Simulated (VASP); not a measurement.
Input of a VASP 6.6.1 run:

File INCAR:

```
ALGO = Normal
EDIFF = 1E-7
EDIFFG = -0.08
ENCUT = 500
GGA = PE
GGA_COMPAT = F
IBRION = 2
ISIF = 3
ISMEAR = 0
LASPH = T
LCHARG = F
LREAL = F
LWAVE = F
NELM = 120
NELMIN = 4
NSW = 36
PREC = Accurate
SIGMA = 0.2
```

Contents of KPOINTS:

```
k-points
0
Gamma
  4 4 4
```

The input POSCAR:

```
AlAs4
1.0
    4.7300000000      0.0000000000      0.0000000000
    0.0000000000      4.7300000000      0.0000000000
    0.0000000000      0.0000000000      4.7300000000
Al As
1 4
Direct
    0.0000000000      0.0000000000      0.0000000000
    0.6900000000      0.3100000000      0.6900000000
    0.3100000000      0.6900000000      0.6900000000
    0.6900000000      0.6900000000      0.3100000000
    0.3100000000      0.3100000000      0.3100000000
```

Potentials or basis: VASP PAW PBE potentials, release 64 (Al, As).

Launch:

```bash
$ cat potpaw_PBE.64/Al/POTCAR potpaw_PBE.64/As/POTCAR > POTCAR
$ mpirun -np 1 vasp_std > vasp.out
```

(1) Predict the space group after relaxing (to 0.1 Å).

(2) What does it give for the band gap on the k mesh?

## Answers

(1) P-43m (No. 215).

(2) zero (an odd number of electrons rules out a gap without spin polarisation).

Caveat: an odd number of electrons without spin polarisation forces a metal; a magnetic or distorted state may lie lower.

The PBE cell relaxation behind this (5 atoms in its input) took 1.8 min of wall time on one MPI rank of Intel Xeon (Emerald Rapids). The host was shared with other jobs, which can slow a run.
